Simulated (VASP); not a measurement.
A run of VASP 6.6.1 is set up as follows.

INCAR

```
SYSTEM = SnCl3
PREC     = Accurate       ! precision mode
ENCUT    = 520            ! plane-wave cutoff, eV
EDIFF    = 1E-6           ! SCF threshold, eV
ISMEAR   = 0              ! smearing method
SIGMA    = 0.1            ! smearing width, eV
LREAL    = .False.        ! projectors in reciprocal space
LASPH    = .True.         ! aspherical terms in the spheres
NELM     = 60             ! most SCF steps
ALGO     = Normal         ! electronic algorithm
ISIF     = 2              ! what is computed and relaxed
LWAVE    = .False.        ! write WAVECAR
LCHARG   = .False.        ! write CHGCAR
GGA      = PE             ! functional
NBANDS   = 26             ! bands
```

KPOINTS

```
regular mesh
0
Gamma
  10 10 10
  0 0 0
```

Contents of POSCAR:

```
SnCl3
1.0
    4.5493187106      0.0000000000      0.0000000000
    0.0000000000      4.5493187106      0.0000000000
    0.0000000000      0.0000000000      4.5493187106
Sn Cl
1 3
Direct
    0.0000000000      0.0000000000      0.0000000000
    0.0000000000      0.5000000000      0.5000000000
    0.5000000000      0.0000000000      0.5000000000
    0.5000000000      0.5000000000      0.0000000000
```

Potentials or basis: VASP PAW PBE potentials, release 64 (Sn_d, Cl).

Command:

```bash
$ cat potpaw_PBE.64/Sn_d/POTCAR potpaw_PBE.64/Cl/POTCAR > POTCAR
$ mpirun -np 1 vasp_std > vasp.out
```

Problem. Predict the pressure.

Solution. -0.1 GPa.

Problem. Predict the band gap on the k mesh.

Solution. Zero (an odd number of electrons rules out a gap without spin polarisation).

Caveat: spin-orbit coupling is left out, which moves the levels of the heavy elements; an odd number of electrons without spin polarisation forces a metal; a magnetic or distorted state may lie lower.

The PBE single point behind this (4 atoms in its input) needed 2.3 min of wall time on one MPI rank of AMD EPYC 7R43 (Zen 3). The host was shared, so the time is rough.
